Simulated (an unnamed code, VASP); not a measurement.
Two plane-wave programs on Re

INCAR

```
SYSTEM = Re
PREC = Accurate
ENCUT = 600
EDIFF = 1E-7
ISMEAR = -1
SIGMA = 0.15
LREAL = .False.
LASPH = .True.
NELM = 80
ALGO = Fast
ISIF = 3
LWAVE = .False.
LCHARG = .False.
GGA = PE
IBRION = 2
NSW = 80
EDIFFG = -0.001
```

Contents of KPOINTS:

```
Automatic mesh
0
Gamma
  18 18 6
  0 0 0
```

POSCAR

```
Re
1.0
    2.7767253403      0.0000000000      0.0000000000
   -1.3883626701      2.4047146840      0.0000000000
    0.0000000000      0.0000000000      8.9505499593
Re
4
Direct
    0.0000000000      0.0000000000      0.0000000000
    0.3333333333      0.6666666667      0.2500000000
    0.0000000000      0.0000000000      0.5000000000
    0.6666666667      0.3333333333      0.7500000000
```

Input for the unnamed code:

```yaml
crystal:
  lattice:
    - [2.7767253403, 0.0, 0.0]
    - [-1.3883626701, 2.404714684, 0.0]
    - [0.0, 0.0, 8.9505499593]
  atoms:
    - { symbol: Re, position: [0.0, 0.0, 0.0] }
    - { symbol: Re, position: [0.3333333333, 0.6666666667, 0.25] }
    - { symbol: Re, position: [0.0, 0.0, 0.5] }
    - { symbol: Re, position: [0.6666666667, 0.3333333333, 0.75] }
basis:
  ecutwfc: 420
kpoints:
  mp_grid: { grid: [18, 18, 6] }
hamiltonian:
  xc: pbe
scf:
  occupations: { method: fermi_dirac, width: 0.15 }
output:
  forces: true
  stress: true
  eigenvalues: true
relax:
  adjacent_minimum: "off"
  f_tol: 0.001
  max_steps: 60
  cell: { stress_tol: 0.01 }
```

Alike in both runs: task relaxation of cell and atoms; functional PBE; k mesh 18 × 18 × 6; occupations fermi-dirac, width 0.15 eV; no spin polarisation.

|  | VASP | unnamed code |
| --- | --- | --- |
| version | VASP 6.6.1 | unnamed code |
| potentials or method | VASP PAW PBE potentials, release 64 (Re) | scalar-relativistic, plane waves, PAW |
| plane-wave cutoff (eV) | 600 | 420 |
| valence electrons in the cell | 28 | 60 |

|  | VASP | unnamed code | unnamed code less VASP |
| --- | --- | --- | --- |
| gap on the k mesh at the Fermi level, each at its own relaxed structure (eV) | none | none | - |
| relaxed volume (Å³/atom) | 14.94 | 14.96 | +0.016 |
| relaxed length of the cell vector where the two differ most in proportion (Å) | 8.945 | 8.950 | +0.0047 |

A gap of «none» marks a metal or a gap that the smearing closes. VASP's potentials hold 28 valence electrons a cell and the unnamed code's 60, so a difference there can come from the potentials and not from the codes.

Neither program's run includes spin-orbit coupling. Noted on VASP's run: too few bands were computed for a metal, which touches its energy and stress.

Run times:

- unnamed code: 40 s of wall time on 1 thread (processor not recorded), started by `dft run input.yaml --threads 1 --pin off --max-ram 1228MiB --backend cpu --events-out ev --progress --plain --runs-dir out`.

Each time is that of a single run on a shared host, so it is rough. The unnamed code's time covers its whole relaxation, of 5 steps. The unnamed code was a development build. These times show the scale of the cost.
